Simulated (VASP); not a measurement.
Runs of VASP 6.6.1 on Ge. The structure is cubic, space group Fd-3m (No. 227). The conventional cell has a = 5.672 Å, b = 5.672 Å, c = 5.672 Å, α = 90.00°, β = 90.00°, γ = 90.00°. Within 3.2 Å of Ge (site symmetry -43m) lie 4 Ge at 2.46 Å. 

| level | k mesh | cutoff (eV) | smearing | grid for exact exchange (PRECFOCK) | share of exact exchange | gap on the mesh (eV) | pressure (GPa) |
| --- | --- | --- | --- | --- | --- | --- | --- |
| r2SCAN | 10 × 10 × 10 | 550 | gaussian 0.01 eV | - | - | 0.33 | 0.2 |
| r2SCAN0 | 5 × 5 × 5 | 520 | fermi-dirac 0.1 eV | Normal | 0.25 | (a) | -1.5 |
| r2SCAN | 10 × 10 × 10 | 550 | gaussian 0.1 eV | - | - | 0.33 | 0.2 |
| r2SCAN | 10 × 10 × 10 | 550 | gaussian 0.6 eV | - | - | 0.33 | 0.4 |

Alike in all rows: task single point; potentials or basis VASP PAW PBE potentials, release 64 (Ge_d); no spin polarisation; cell as given.

Q: Fill in the values left out.

A: (a) 1.63.

Caveats: the PAW data sets were made with another functional, which shifts forces and pressure a little; an odd mesh through Γ misses points on the zone boundary, where band edges can lie (at least some runs); so wide a smearing shifts energies and pressures (at least some runs).

A k mesh can miss the band edges, and the runs leave out spin-orbit coupling on Ge.

Wall times with 2 atoms in the input: r2SCAN single point (3 runs), 58 to 95 s each; r2SCAN0 single point, 37 min. They ran on one MPI rank of various Intel Xeon processors. Launch command: `mpirun -np 1 vasp_std > vasp.out`. Each time covers all that its run computed. The hosts were shared with other jobs.
